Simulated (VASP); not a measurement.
Write the native input for VASP 6.6.1 that does the following.

```
Task                   : single point
Functional             : PBE
Potentials or basis    : VASP PAW PBE potentials, release 64 (Be, Cd, O)
Cutoff                 : 520 eV
k mesh                 : 12 × 12 × 4
Occupations            : gaussian, width 0.02 eV
Spin                   : no spin polarisation
Dipole correction      : no
Further INCAR settings : LREAL = Auto; ALGO = Normal; EDIFF = 1e-06; NBANDS = 56
```

The structure of Be3CdO4 lies in POSCAR:

```
Be3CdO4
1.0
    4.5767463371      0.0000000000      0.0000000000
   -2.2883731686      3.9635785946      0.0000000000
    0.0000000000      0.0000000000      8.7825479130
Be Cd O
6 2 8
Direct
    0.0000000000      0.0000000000      0.0000000000
    0.6666666667      0.3333333333      0.9310835456
    0.3333333333      0.6666666667      0.0689164544
    0.0000000000      0.0000000000      0.5000000000
    0.3333333333      0.6666666667      0.4310835456
    0.6666666667      0.3333333333      0.5689164544
    0.3333333333      0.6666666667      0.7500000000
    0.6666666667      0.3333333333      0.2500000000
    0.6652968100      0.6652968100      0.0000000000
    0.0000000000      0.3347031900      0.0000000000
    0.3347031900      0.0000000000      0.0000000000
    0.6652968100      0.6652968100      0.5000000000
    0.0000000000      0.3347031900      0.5000000000
    0.3347031900      0.0000000000      0.5000000000
    0.6666666667      0.3333333333      0.7500000000
    0.3333333333      0.6666666667      0.2500000000
```

One way to write it, as run:

INCAR

```
PREC = Accurate
ENCUT = 520
EDIFF = 1E-6
ISMEAR = 0
SIGMA = 0.02
LREAL = Auto
LASPH = T
NELM = 60
ALGO = Normal
ISIF = 2
LWAVE = F
LCHARG = F
GGA = PE
NBANDS = 56
```

KPOINTS

```
regular mesh
0
Gamma
  12 12 4
```

Potentials or basis: VASP PAW PBE potentials, release 64 (Be, Cd, O).

The run is started by

```bash
$ cat potpaw_PBE.64/Be/POTCAR potpaw_PBE.64/Cd/POTCAR potpaw_PBE.64/O/POTCAR > POTCAR
$ mpirun -np 1 vasp_std > vasp.out
```

It gave:

```yaml
Pressure: 0.3 GPa
Largest_force: 0.015 eV/Å
Band_gap_on_the_k_mesh: 0.54 eV
```

Caveat: semilocal functionals underestimate gaps, and a narrow one can read as zero.

It took 43 min on 1 thread of AMD EPYC 7571, with other jobs on the host, peak memory 0.45 GiB.
